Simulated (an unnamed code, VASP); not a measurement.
## ScSi3: VASP beside the unnamed code

```xyz
4
Lattice="3.9160 0.0000 0.0000 0.0000 3.9174 0.0000 0.0000 0.0000 4.1891" Properties=species:S:1:pos:R:3 pbc="T T T"
Sc    1.9580    0.0000    0.1891
Si    0.0000    0.0000    2.1857
Si    0.0000    1.9587    3.8187
Si    1.9580    1.9587    2.1848
```

Change from the starting cell: the structure that the rattled Cu3Au (L1_2) type (Pm-3m, No. 221) fell into.

Alike in both runs: functional PBE; k mesh 12 × 12 × 12; occupations gaussian, width 0.1 eV; no spin polarisation.

The unnamed code relaxed the structure, and its values are those at the end. VASP's run is a single point on that final structure, the one shown.

|  | VASP | unnamed code |
| --- | --- | --- |
| version | VASP 6.6.1 | unnamed code |
| potentials or method | VASP PAW PBE potentials, release 64 (Sc_sv, Si), cutoff 500 eV | scalar-relativistic, plane waves, PAW |
| valence electrons in the cell | 23 | 23 |

VASP gave:

* gap on the k mesh at the Fermi level (eV): none
* pressure (GPa): 0.1
* rms of the force components (eV/Å): 0.006

Problem. Which values does the unnamed code return?

Solution. gap on the k mesh at the Fermi level (eV): none; pressure (GPa): 0.0; rms of the force components (eV/Å): 0.001.

A gap of «none» marks a metal or a gap that the smearing closes. The functional is the same, so the differences come from potentials, cutoffs and numerics.

Cost of the runs:

|  | VASP | unnamed code |
| --- | --- | --- |
| wall time | not given | 11 min |
| run on | 1 core | 1 thread |
| processor | Intel Xeon 8259CL | AMD EPYC 7R43 (Zen 3) |
| launch command | `mpirun -np 1 vasp_std > vasp.out` | `dft run input.yaml --threads 1 --pin off --max-ram 2560MiB --backend cpu --events-out ev --progress --plain --runs-dir out` |

Each run was timed once on a host shared with other jobs, which can slow it. The unnamed code's time covers its whole relaxation, of 11 steps. The unnamed code was a development build.
